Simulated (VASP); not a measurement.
CuO, 4 atoms in the cell. It takes space group Cc (No. 9, monoclinic). Conventional cell: a = 4.689 Å, b = 3.427 Å, c = 5.132 Å, α = 90.00°, β = 99.65°, γ = 90.00°. Cu (site symmetry 1) has 4 O at 1.91 to 2.02 Å within 2.5 Å. Within 2.5 Å of O (site symmetry 1) lie 4 Cu at 1.91 to 2.02 Å. 

```yaml
Program: VASP 6.6.1
Task: single point
Functional: BLYP
Potentials_or_basis: VASP PAW PBE potentials, release 64 (Cu_sv_GW, O)
Cutoff: 820 eV
k_mesh: 10 × 10 × 5
Occupations: fermi-dirac, width 0.05 eV
Spin: no spin polarisation
Dipole_correction: no
Further_INCAR_settings: ALGO = Normal; EDIFF = 1e-06; NBANDS = 33
```

Potentials or basis: VASP PAW PBE potentials, release 64 (Cu_sv_GW, O).

The run is started by

```sh
$ cat potpaw_PBE.64/Cu_sv_GW/POTCAR potpaw_PBE.64/O/POTCAR > POTCAR
$ mpirun -np 1 vasp_std > vasp.out
```

Hardware: 1 thread of Intel(R) Xeon(R) 6975P-C (Granite Rapids) (shared host).

**Question.** Estimate the wall time of this run.

**Answer.** It took 3.6 min on 1 thread of Intel(R) Xeon(R) 6975P-C (Granite Rapids), with other jobs on the host, peak memory 0.46 GiB. Counts: scf iterations 14, k points 141.
